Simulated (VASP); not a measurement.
# Ge (Im-3m) in VASP: single point with PBE

Aim: the single point of Ge with PBE.

Everything below comes from runs of VASP 6.6.1. Logs are shortened: lines on timing, memory, paths and dates and some standing lists are left out, and cuts for length are marked.

## 1. The cell of the first run

Symmetry: Im-3m, No. 229, cubic system. The conventional cell has a = 3.087 Å, b = 3.087 Å, c = 3.087 Å, α = 90.00°, β = 90.00°, γ = 90.00°. Within 3.5 Å of Ge (site symmetry m-3m) lie 14 Ge at 2.67 to 3.09 Å.

This isn't the form of Ge at room conditions, which is diamond.

## 2. Single point, PBE

INCAR

```
PREC = Accurate
ENCUT = 500
EDIFF = 1E-6
ISMEAR = -1
SIGMA = 0.08
LREAL = F
LASPH = T
NELM = 120
ALGO = Normal
ISIF = 2
LWAVE = F
LCHARG = T
GGA = PE
LELF = T
LVHAR = T
NBANDS = 13
GGA_COMPAT = F
```

KPOINTS

```
Automatic mesh
0
Gamma
  16 16 16
  0.5 0.5 0.5
```

POSCAR

```
Ge
1.0
   -1.5435367172      1.5435367172      1.5435367172
    1.5435367172     -1.5435367172      1.5435367172
    1.5435367172      1.5435367172     -1.5435367172
Ge
1
Direct
    0.0000000000      0.0000000000      0.0000000000
```

Potentials or basis: VASP PAW PBE potentials, release 64 (Ge_d).

Command:

```console
> cat potpaw_PBE.64/Ge_d/POTCAR > POTCAR
> mpirun -np 1 vasp_std > vasp.out
```

OUTCAR:

```text
PREC = Accurate
   ENCUT = 500
   EDIFF = 1E-6
   ISMEAR = -1
   LREAL = F
   LASPH = T
   NELM = 120
   ISIF = 2
   GGA = PE

 ion  position               nearest neighbor table
   1  0.000  0.000  0.000-

  LATTYP: Found a body centered cubic cell.
 ALAT       =     3.0870734344

  Lattice vectors:

 A1 = (  -1.5435367172,   1.5435367172,   1.5435367172)
 A2 = (   1.5435367172,  -1.5435367172,   1.5435367172)
 A3 = (   1.5435367172,   1.5435367172,  -1.5435367172)

Analysis of symmetry for initial positions (statically):
=====================================================================
 Subroutine PRICEL returns:
 Original cell was already a primitive cell.

 Routine SETGRP: Setting up the symmetry group for a
 body centered cubic supercell.

 Subroutine GETGRP returns: Found 48 space group operations
 (whereof 48 operations were pure point group operations)
 out of a pool of 48 trial point group operations.

The static configuration has the point symmetry O_h .

Analysis of symmetry for dynamics (positions and initial velocities):
=====================================================================
 Subroutine PRICEL returns:
 Original cell was already a primitive cell.

 Routine SETGRP: Setting up the symmetry group for a
 body centered cubic supercell.

 Subroutine GETGRP returns: Found 48 space group operations
 (whereof 48 operations were pure point group operations)
 out of a pool of 48 trial point group operations.

The dynamic configuration has the point symmetry O_h .

 Subroutine INISYM returns: Found 48 space group operations
 (whereof 48 operations are pure point group operations),
 and found     1 'primitive' translations

----------------------------------------------------------------------------------------

                                     Primitive cell

  volume of cell :      14.7099

  direct lattice vectors                    reciprocal lattice vectors
    -1.543536717  1.543536717  1.543536717     0.000000000  0.323931394  0.323931394
     1.543536717 -1.543536717  1.543536717     0.323931394  0.000000000  0.323931394
     1.543536717  1.543536717 -1.543536717     0.323931394  0.323931394  0.000000000

  length of vectors
     2.673484018  2.673484018  2.673484018     0.458108170  0.458108170  0.458108170

  position of ions in fractional coordinates (direct lattice)
     0.000000000  0.000000000  0.000000000

  ion indices of the primitive-cell ions
   primitive index   ion index
                 1           1

[... 77 lines left out ...]
   ISIF   =      2    stress and relaxation
   ISYM   =      2    0-nonsym 1-usesym 2-fastsym
   POTIM  = 0.5000    time-step for ionic-motion
   TEBEG  =    0.0;   TEEND  =   0.0 temperature during run
   PSTRESS=    0.0 pullay stress
   NELECT =      14.0000    total number of electrons
   NUPDOWN=      -1.0000    fix difference up-down
   EMIN   =  10.00;   EMAX   =-10.00  energy-range for DOS
   EFERMI =   0.00;   METHOD = LEGACY
   ISMEAR =    -1;   SIGMA  =   0.08  broadening in eV -4-tet -1-fermi 0-gaus
   EFERMI_NEDOS =   21; number of points for ismear=-14 and -15
   IALGO  =     38    algorithm
   IMIX   =      4    mixing-type and parameters
     AMIX     =   0.40;   BMIX     =  1.00
     AMIX_MAG =   1.60;   BMIX_MAG =  1.00
  volume/ion in A,a.u.               =      14.71        99.27
  Fermi-wavevector in a.u.,A,eV,Ry     =   1.610326  3.043075 35.281958  2.593151
  Thomas-Fermi vector in A             =   2.705894
   LORBIT       =      0    0 simple, 1 ext, 2 COOP (PROOUT), +10 PAW based schemes
   GGA     = PE    functional components
   LHFCALC =     F    Hartree Fock is set to
   AEXX    =    0.0000 exact exchange contribution
   IVDW    =     0    specifies the selected vdW correction
   LEPSILON=     F    determine dielectric tensor
   LRPA    =     F    only Hartree local field effects (RPA)
 non-spin polarized calculation
  energy-cutoff  :      500.00
  volume of cell :       14.71
 maximum number of plane-waves:       383
   NGX =  9   NGY =  9   NGZ =  9

 number of electron      14.0000018 magnetization

 Free energy of the ion-electron system (eV)
  ---------------------------------------------------
  ext. energy  EPLUGINS =         0.00000000
  ---------------------------------------------------
  free energy    TOTEN  =        -3.83285747 eV

  energy without entropy =       -3.82557018  energy(sigma->0) =       -3.82921382

 E-fermi :   9.8050     XC(G=0): -12.6094

 val. band max:        9.7802097994   @ k =   0.1562   0.1562   0.1562
 cond. band min:       9.8958808494   @ k =   0.2812   0.2812   0.1563
 fundamental gap:      0.1156710500
 Fermi energy:         9.8050168120

 k-point     1 :       0.0313    0.0313    0.0313
  band No.  band energies     occupation
      1     -15.1521      2.00000
      2     -15.1521      2.00000
      3     -15.1329      2.00000
      4     -14.9793      2.00000
      5     -14.9793      2.00000
      6      -5.5322      2.00000
      7      20.2341      0.00000
      8      21.2248      0.00000
      9      21.2248      0.00000
     10      25.4953      0.00000
     11      25.4953      0.00000
     12      28.1140      0.00000
     13      28.1142      0.00000
[... 354 lines left out ...]
  band No.  band energies     occupation
      1     -15.1860      2.00000
      2     -15.1209      2.00000
      3     -14.9983      2.00000
      4     -14.9933      2.00000
      5     -14.9391      2.00000
      6      -0.6210      2.00000
      7       8.7728      2.00000
      8      10.1547      0.02496
      9      15.3690      0.00000
     10      25.3773      0.00000
     11      26.2320      0.00000
     12      30.9114      0.00000
     13      32.6172      0.00000

 [... further k-points ...]

------------------------ aborting loop because EDIFF is reached ----------------------------------------

  FORCE on cell =-STRESS in cart. coord.  units (eV):
  Direction    XX          YY          ZZ          XY          YZ          ZX
  --------------------------------------------------------------------------------------
  -------------------------------------------------------------------------------------
  Total        2.8937153      2.8937153      2.8937153     -0.0000000     -0.0000000      0.0000000
  in kB      315.1777113    315.1777113    315.1777113     -0.0000000     -0.0000000      0.0000000
  external PRESSURE =     315.1777113 kB  Pullay stress =       0.0000000 kB

 VOLUME and BASIS-vectors are now :
 -----------------------------------------------------------------------------
  energy-cutoff  :      500.00
  volume of cell :       14.71
      direct lattice vectors                 reciprocal lattice vectors
    -1.543536717  1.543536717  1.543536717     0.000000000  0.323931394  0.323931394
     1.543536717 -1.543536717  1.543536717     0.323931394  0.000000000  0.323931394
     1.543536717  1.543536717 -1.543536717     0.323931394  0.323931394  0.000000000

 POSITION                                       TOTAL-FORCE (eV/Angst)
 -----------------------------------------------------------------------------------
      0.00000      0.00000      0.00000        -0.000000      0.000000     -0.000000
 -----------------------------------------------------------------------------------
    total drift:                                0.000000     -0.000000      0.000000

  FREE ENERGIE OF THE ION-ELECTRON SYSTEM (eV)
  ---------------------------------------------------
  free  energy   TOTEN  =        -3.8328574692 eV

  energy  without entropy=       -3.8255701802  energy(sigma->0) =       -3.82921382
```

stdout:

```text
POSCAR found type information on POSCAR Ge
 POSCAR found :  1 types and       1 ions
 scaLAPACK will be used
 LDA part: xc-table for (Slater+PW92), standard interpolation
 POSCAR, INCAR and KPOINTS ok, starting setup
 FFT: planning ... GRIDC
 FFT: planning ... GRID_SOFT
 FFT: planning ... GRID
 WAVECAR not read
 entering main loop
```

It took 14 s on 1 thread of Intel Xeon 8481C, shared host; peak memory 0.14 GiB.

What came out:

| Property | Result |
| --- | --- |
| Free energy | -3.8329 eV |
| Pressure | 31.5 GPa |
| Band gap on the k mesh | zero (bands 7 and 8 overlap by 15.83 eV) |

Levels at points of the mesh, in eV from the Fermi level:
```tsv
k point	band 3	band 4	band 5	band 6	band 7	band 8	band 9	band 10	band 11	band 12
(0.03, 0.03, 0.03)	-24.94	-24.78	-24.78	-15.34	10.43	11.42	11.42	15.69	15.69	18.31
```

Caveat: the cell stands under pressure.

The gap in the log of VASP goes by the Fermi energy; the results here count the filled bands.